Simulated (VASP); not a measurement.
A run of VASP 6.6.1:

INCAR

```
PREC = Accurate
ENCUT = 500
EDIFF = 1E-6
ISMEAR = -1
SIGMA = 0.03
LREAL = False
LASPH = True
NELM = 120
ALGO = Normal
ISIF = 2
LWAVE = False
LCHARG = True
GGA = PE
LELF = True
LVHAR = True
NBANDS = 11
GGA_COMPAT = False
```

Contents of KPOINTS:

```
regular mesh
0
Gamma
  12 12 12
```

Contents of POSCAR:

```
AlP
1.0
    0.0000000000      2.6792961588      2.6792961588
    2.6792961588      0.0000000000      2.6792961588
    2.6792961588      2.6792961588      0.0000000000
Al P
1 1
Direct
    0.0000000000      0.0000000000      0.0000000000
    0.7500000000      0.7500000000      0.7500000000
```

Potentials or basis: VASP PAW PBE potentials, release 64 (Al, P).

The run is started by

```bash
$ cat potpaw_PBE.64/Al/POTCAR potpaw_PBE.64/P/POTCAR > POTCAR
$ mpirun -np 1 vasp_std > vasp.out
```

Hardware: 1 thread of Intel Xeon 8259CL, with other jobs on the host.

Estimate the wall time of this run.

It took 39 s on 1 thread of Intel Xeon 8259CL, with other jobs on the host, peak memory 0.16 GiB. Counts: scf iterations 12, k points 72.
